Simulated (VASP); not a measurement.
# SbPF5 in VASP: single point with r2SCAN

Aim: the single point of SbPF5 with r2SCAN.

All numbers are computed with VASP 6.6.1; they aren't measurements. Logs are shortened: lines on timing, memory, paths and dates and some standing lists are left out, and cuts for length are marked.

**1. The cell of the first run**

The cell holds a disordered packing, 14 atoms: a = 6.744 Å, b = 6.303 Å, c = 5.878 Å, α = 81.89°, β = 77.12°, γ = 105.20°.

**2. Single point, r2SCAN**

Contents of POSCAR:

```
SbPF5
1.0
    6.5906500000     -0.9057340000      1.1064300000
   -0.9160900000      6.2180380000      0.4749500000
    0.4226170000      0.4558980000      5.8454310000
Sb P F
2 2 10
Direct
    0.9702940000      0.9154700000      0.6998830000
    0.7076370000      0.5718040000      0.2838470000
    0.1286890000      0.5453070000      0.4432040000
    0.3066760000      0.2247520000      0.2048880000
    0.1471280000      0.7172820000      0.0236850000
    0.6667290000      0.1536010000      0.1189770000
    0.7302190000      0.1044680000      0.4570550000
    0.4156550000      0.1205890000      0.5903800000
    0.6884360000      0.3047770000      0.7219410000
    0.3061820000      0.3772290000      0.7299390000
    0.4653650000      0.8678570000      0.3929660000
    0.9569830000      0.0187220000      0.1525880000
    0.4577400000      0.8217660000      0.7760440000
    0.9652370000      0.3167120000      0.8652530000
```

Contents of INCAR.step1:

```
ALGO     = Normal         # electronic algorithm
EDIFF    = 1E-4           # SCF threshold, eV
ENCUT    = 520            # plane-wave cutoff, eV
GGA      = PE             # functional
ISMEAR   = -1             # smearing method
LASPH    = T              # aspherical terms in the spheres
LCHARG   = F              # write CHGCAR
LREAL    = F              # projectors in reciprocal space
LWAVE    = T              # write WAVECAR
NBANDS   = 58             # bands
NELM     = 80             # most SCF steps
PREC     = Accurate       # precision mode
SIGMA    = 0.0954         # smearing width, eV
```

Contents of INCAR.step2:

```
ALGO     = Normal         # electronic algorithm
EDIFF    = 1E-6           # SCF threshold, eV
ENCUT    = 520            # plane-wave cutoff, eV
ISIF     = 2              # what is computed and relaxed
ISMEAR   = -1             # smearing method
ISTART   = 1            
LASPH    = T              # aspherical terms in the spheres
LCHARG   = T              # write CHGCAR
LELF     = T              # ELF
LMIXTAU  = T            
LREAL    = F              # projectors in reciprocal space
LVHAR    = T            
LWAVE    = F              # write WAVECAR
METAGGA  = R2SCAN         # meta-GGA
NBANDS   = 58             # bands
NELM     = 80             # most SCF steps
PREC     = Accurate       # precision mode
SIGMA    = 0.0954         # smearing width, eV
```

Contents of KPOINTS:

```
Automatic mesh
0
Gamma
  3 3 3
  0 0 0.5
```

Potentials or basis: VASP PAW PBE potentials, release 64 (Sb, P, F).

Command:

```console
> cat potpaw_PBE.64/Sb/POTCAR potpaw_PBE.64/P/POTCAR potpaw_PBE.64/F/POTCAR > POTCAR
> cp INCAR.step1 INCAR
> mpirun -np 1 vasp_std > vasp.out
> cp INCAR.step2 INCAR
> mpirun -np 1 vasp_std > vasp.out
```

OUTCAR:

```text
EDIFF = 1E-6
   ENCUT = 520
   ISIF = 2
   ISMEAR = -1
   ISTART = 1
   LASPH = T
   LREAL = F
   METAGGA = R2SCAN
   NELM = 80
   PREC = Accurate

 ion  position               nearest neighbor table
   1  0.970  0.915  0.700-   7 2.76   5 2.78  12 2.82   8 2.82  14 2.84   3 3.23   4 3.25   2 3.58

   2  0.708  0.572  0.284-  12 2.77   9 2.83  11 2.83   4 3.17   3 3.22   1 3.58
   3  0.129  0.545  0.443-   2 3.22   1 3.23
   4  0.307  0.225  0.205-   2 3.17   1 3.25
   5  0.147  0.717  0.024-   1 2.78
   6  0.667  0.154  0.119-
   7  0.730  0.104  0.457-   1 2.76
   8  0.416  0.121  0.590-   1 2.82
   9  0.688  0.305  0.722-   2 2.83
  10  0.306  0.377  0.730-
  11  0.465  0.868  0.393-   2 2.83
  12  0.957  0.019  0.153-   2 2.77   1 2.82
  13  0.458  0.822  0.776-
  14  0.965  0.317  0.865-   1 2.84

  LATTYP: Found a triclinic cell.
 ALAT       =    16.7425265879
 B/A-ratio  =     0.3764711485
 C/A-ratio  =     0.8840230878
 COS(alpha) =     0.0074624060
 COS(beta)  =     0.5750728004
 COS(gamma) =     0.8090412766

  Lattice vectors:

 A1 = (  -8.8454470000,  12.8859120000,  -6.0019610000)
 A2 = (  -0.9160900000,   6.2180380000,   0.4749500000)
 A3 = (  -7.4358840000,  -0.0060620000, -12.7972920000)

Analysis of symmetry for initial positions (statically):
=====================================================================
 Subroutine PRICEL returns:
 Original cell was already a primitive cell.

 Routine SETGRP: Setting up the symmetry group for a
 triclinic supercell.

 Subroutine GETGRP returns: Found  1 space group operations
 (whereof  1 operations were pure point group operations)
 out of a pool of  2 trial point group operations.

The static configuration has the point symmetry C_1 .

Analysis of symmetry for dynamics (positions and initial velocities):
=====================================================================
 Subroutine PRICEL returns:
 Original cell was already a primitive cell.

 Routine SETGRP: Setting up the symmetry group for a
 triclinic supercell.

 Subroutine GETGRP returns: Found  1 space group operations
 (whereof  1 operations were pure point group operations)
 out of a pool of  2 trial point group operations.

The dynamic configuration has the point symmetry C_1 .

 Subroutine INISYM returns: Found  1 space group operations
 (whereof  1 operations are pure point group operations),
 and found     1 'primitive' translations

----------------------------------------------------------------------------------------

                                     Primitive cell

  volume of cell :     229.7225

  direct lattice vectors                    reciprocal lattice vectors
     6.590650000 -0.905734000  1.106430000     0.157279286  0.024184240 -0.013257268
    -0.916090000  6.218038000  0.474950000     0.025242743  0.165667715 -0.014745806
     0.422617000  0.455898000  5.845431000    -0.031821017 -0.018038370  0.174781254

  length of vectors
     6.743975745  6.303078213  5.878393632     0.159679073  0.168227306  0.178567765

  position of ions in fractional coordinates (direct lattice)
     0.970294000  0.915470000  0.699883000
     0.707637000  0.571804000  0.283847000
     0.128689000  0.545307000  0.443204000
     0.306676000  0.224752000  0.204888000
     0.147128000  0.717282000  0.023685000
     0.666729000  0.153601000  0.118977000
     0.730219000  0.104468000  0.457055000
     0.415655000  0.120589000  0.590380000
     0.688436000  0.304777000  0.721941000
     0.306182000  0.377229000  0.729939000
     0.465365000  0.867857000  0.392966000
     0.956983000  0.018722000  0.152588000
     0.457740000  0.821766000  0.776044000
     0.965237000  0.316712000  0.865253000

  ion indices of the primitive-cell ions
   primitive index   ion index
                 1           1
                 2           2
                 3           3
                 4           4
                 5           5
                 6           6
                 7           7
                 8           8
                 9           9
                10          10
                11          11
                12          12
                13          13
                14          14

----------------------------------------------------------------------------------------

 KPOINTS: Automatic mesh

Automatic generation of k-mesh.
 Grid dimensions read from file:
 generate k-points for:    3    3    3

 Generating k-lattice:

  Cartesian coordinates                     Fractional coordinates (reciprocal lattice)
     0.052426429  0.008061413 -0.004419089     0.333333333  0.000000000 -0.000000000
     0.008414248  0.055222572 -0.004915269     0.000000000  0.333333333 -0.000000000
    -0.010607006 -0.006012790  0.058260418     0.000000000 -0.000000000  0.333333333

  Length of vectors
     0.053226358  0.056075769  0.059522588

  Shift w.r.t. Gamma in fractional coordinates (k-lattice)
     0.000000000  0.000000000  0.500000000

 Subroutine IBZKPT returns following result:
 ===========================================

 Found     14 irreducible k-points:

 Following reciprocal coordinates:
            Coordinates               Weight
  0.000000 -0.000000  0.166667      2.000000
  0.333333 -0.000000  0.166667      2.000000
 -0.333333 -0.000000  0.166667      2.000000
  0.000000  0.333333  0.166667      2.000000
  0.333333  0.333333  0.166667      2.000000
 -0.333333  0.333333  0.166667      2.000000
  0.000000 -0.333333  0.166667      2.000000
  0.333333 -0.333333  0.166667      2.000000
 -0.333333 -0.333333  0.166667      2.000000
  0.000000  0.000000  0.500000      1.000000
  0.333333  0.000000  0.500000      2.000000
  0.000000  0.333333  0.500000      2.000000
  0.333333  0.333333  0.500000      2.000000
 -0.333333  0.333333  0.500000      2.000000
   k-points           NKPTS =     14   k-points in BZ     NKDIM =     14   number of bands    NBANDS=     58
   number of dos      NEDOS =    301   number of ions     NIONS =     14
   total plane-waves  NPLWV = 115200
   dimension x,y,z NGX =    50 NGY =   48 NGZ =   48
   dimension x,y,z NGXF=   100 NGYF=   96 NGZF=   96
   ions per type =               2   2  10
   NGX,Y,Z   is equivalent  to a cutoff of  12.33, 12.66, 13.57 a.u.
   NGXF,Y,Z  is equivalent  to a cutoff of  24.65, 25.32, 27.15 a.u.
 SYSTEM =  unknown system
   PREC   = accura    normal or accurate (medium, high low for compatibility)
   ISTART =      1    job   : 0-new  1-cont  2-samecut
   ICHARG =      0    charge: 1-file 2-atom 10-const
   ISPIN  =      1    spin polarized calculation?
   LNONCOLLINEAR =      F non collinear calculations
   LSORBIT =      F    spin-orbit coupling
   LASPH  =      T    aspherical Exc in radial PAW
   ENCUT  =  520.0 eV  38.22 Ry    6.18 a.u.  12.54 11.72 10.93*2*pi/ulx,y,z
   NELM   =     80;   NELMIN=  2; NELMDL=  0     # of ELM steps
   EDIFF  = 0.1E-05   stopping-criterion for ELM
   LREAL  =      F    real-space projection
   EDIFFG = 0.1E-04   stopping-criterion for IOM
   NSW    =      0    number of steps for IOM
   IBRION =     -1    ionic relax: 0-MD 1-quasi-New 2-CG
   NFREE  =      0    steps in history (QN), initial steepest desc. (CG)
   ISIF   =      2    stress and relaxation
   ISYM   =      2    0-nonsym 1-usesym 2-fastsym
   POTIM  = 0.5000    time-step for ionic-motion
   TEBEG  =    0.0;   TEEND  =   0.0 temperature during run
   PSTRESS=    0.0 pullay stress
   NELECT =      90.0000    total number of electrons
   NUPDOWN=      -1.0000    fix difference up-down
   EMIN   =  10.00;   EMAX   =-10.00  energy-range for DOS
   EFERMI =   0.00;   METHOD = LEGACY
   ISMEAR =    -1;   SIGMA  =   0.10  broadening in eV -4-tet -1-fermi 0-gaus
   EFERMI_NEDOS =   21; number of points for ismear=-14 and -15
   IALGO  =     38    algorithm
   IMIX   =      4    mixing-type and parameters
     AMIX     =   0.40;   BMIX     =  1.00
     AMIX_MAG =   1.60;   BMIX_MAG =  1.00
  volume/ion in A,a.u.               =      16.41       110.73
  Fermi-wavevector in a.u.,A,eV,Ry     =   1.197902  2.263706 19.523932  1.434969
  Thomas-Fermi vector in A             =   2.333805
   LORBIT       =      0    0 simple, 1 ext, 2 COOP (PROOUT), +10 PAW based schemes
   METAGGA = R2SCAN    functional components
   LHFCALC =     F    Hartree Fock is set to
   AEXX    =    0.0000 exact exchange contribution
   IVDW    =     0    specifies the selected vdW correction
   LEPSILON=     F    determine dielectric tensor
   LRPA    =     F    only Hartree local field effects (RPA)
 non-spin polarized calculation
  energy-cutoff  :      520.00
  volume of cell :      229.72
 maximum number of plane-waves:      6205
 NGX is ok and might be reduce to    50

 number of electron      89.9999989 magnetization

 Free energy of the ion-electron system (eV)
  ---------------------------------------------------
  ext. energy  EPLUGINS =         0.00000000
  ---------------------------------------------------
  free energy    TOTEN  =      -100.49349778 eV

  energy without entropy =     -100.11794582  energy(sigma->0) =     -100.30572180

 E-fermi :   0.7184     XC(G=0):  -9.6255

 val. band max:        0.7142030837   @ k =   0.3333   0.3333   0.5000
 cond. band min:       0.7257099045   @ k =   0.0000   0.3333   0.5000
 fundamental gap:      0.0115068207
 Fermi energy:         0.7184199853

 k-point     1 :       0.0000   -0.0000    0.1667
  band No.  band energies     occupation
      1     -22.5900      2.00000
      2     -21.9769      2.00000
      3     -21.7356      2.00000
      4     -21.6252      2.00000
      5     -21.4443      2.00000
      6     -21.2404      2.00000
[... 49 lines left out ...]
     56       4.0371      0.00000
     57       9.4505      0.00000

 k-point     2 :       0.3333   -0.0000    0.1667
  band No.  band energies     occupation
      1     -22.5751      2.00000
      2     -21.9918      2.00000
      3     -21.7264      2.00000
      4     -21.6366      2.00000
      5     -21.4865      2.00000
      6     -21.2037      2.00000
[... 49 lines left out ...]
     56       3.8945      0.00000
     57       9.1737      0.00000
[... 658 lines left out ...]
     56       3.9049      0.00000
     57       9.0411      0.00000

 k-point    14 :      -0.3333    0.3333    0.5000
  band No.  band energies     occupation
      1     -22.5078      2.00000
      2     -22.0519      2.00000
      3     -21.7581      2.00000
      4     -21.6336      2.00000
      5     -21.5176      2.00000
      6     -21.1580      2.00000
[... 49 lines left out ...]
     56       3.9230      0.00000
     57       9.1058      0.00000
 [bands above 57 left out]

------------------------ aborting loop because EDIFF is reached ----------------------------------------

  FORCE on cell =-STRESS in cart. coord.  units (eV):
  Direction    XX          YY          ZZ          XY          YZ          ZX
  --------------------------------------------------------------------------------------
  -------------------------------------------------------------------------------------
  Total      -15.5602898    -16.9957384    -16.1843470      0.1581043      4.3108256     -3.3093192
  in kB     -108.5237567   -118.5351560   -112.8761841      1.1026835     30.0654417    -23.0805308
  external PRESSURE =    -113.3116989 kB  Pullay stress =       0.0000000 kB

 VOLUME and BASIS-vectors are now :
 -----------------------------------------------------------------------------
  energy-cutoff  :      520.00
  volume of cell :      229.72
      direct lattice vectors                 reciprocal lattice vectors
     6.590650000 -0.905734000  1.106430000     0.157279286  0.024184240 -0.013257268
    -0.916090000  6.218038000  0.474950000     0.025242743  0.165667715 -0.014745806
     0.422617000  0.455898000  5.845431000    -0.031821017 -0.018038370  0.174781254

 POSITION                                       TOTAL-FORCE (eV/Angst)
 -----------------------------------------------------------------------------------
      5.85200      5.13267      5.59948         0.549312      1.841509      0.291654
      4.25992      3.04397      2.71374        -0.044338     -0.624535      0.913562
      0.53590      3.47624      2.99210         1.048003     -0.124462      0.821394
      1.90189      1.21316      1.64372         0.379549     -0.138506      1.156909
      0.32258      4.33763      0.64191        -1.505486     -0.563702      1.122288
      4.30375      0.40546      1.50611        -1.759354      1.639588     -0.426131
      4.91007      0.19657      3.52924         2.578981     -0.108296      1.172691
      2.87847      0.64251      3.96819        -2.466613      0.739474     -1.253080
      4.56314      1.60071      5.12652        -0.178513      1.707760     -0.767086
      1.98085      2.40108      4.78474        -0.147835      0.922292     -0.418240
      2.43810      5.15402      3.22414        -1.251883     -3.649176     -1.550993
      6.35448     -0.68079      1.95967         1.024179     -1.575339     -0.103076
      2.59196      5.04898      5.43307         1.073072     -0.636718      0.888465
      6.43707      1.48955      6.27617         0.700926      0.570110     -1.848357
 -----------------------------------------------------------------------------------
    total drift:                                0.002477      0.000979     -0.001311

  FREE ENERGIE OF THE ION-ELECTRON SYSTEM (eV)
  ---------------------------------------------------
  free  energy   TOTEN  =      -100.4934977781 eV

  energy  without entropy=     -100.1179458164  energy(sigma->0) =     -100.30572180
```

It took 28 min on 1 thread of Intel Xeon 8481C, shared host; peak memory 0.44 GiB.

What came out:

```yaml
Free_energy: -100.4935 eV
Pressure: -11.3 GPa
Largest_force: 4.158 eV/Å
Band_gap_on_the_k_mesh: 0.01 eV (least direct gap 0.04 eV)
```

Forces in eV/Å, atoms in the order of the input:
```
Sb   0.549  1.842  0.292
Sb  -0.044 -0.625  0.914
P    1.048 -0.124  0.821
P    0.380 -0.139  1.157
F   -1.505 -0.564  1.122
F   -1.759  1.640 -0.426
F    2.579 -0.108  1.173
F   -2.467  0.739 -1.253
F   -0.179  1.708 -0.767
F   -0.148  0.922 -0.418
F   -1.252 -3.649 -1.551
F    1.024 -1.575 -0.103
F    1.073 -0.637  0.888
F    0.701  0.570 -1.848
```

Stress tensor (GPa, compression positive):
```
-10.85   0.11  -2.31
  0.11 -11.85   3.01
 -2.31   3.01 -11.29
```

Caveat: the smearing spreads over this small gap; the PAW data sets were made with another functional, which shifts forces and pressure a little; spin-orbit coupling is left out, which moves the levels of the heavy elements.
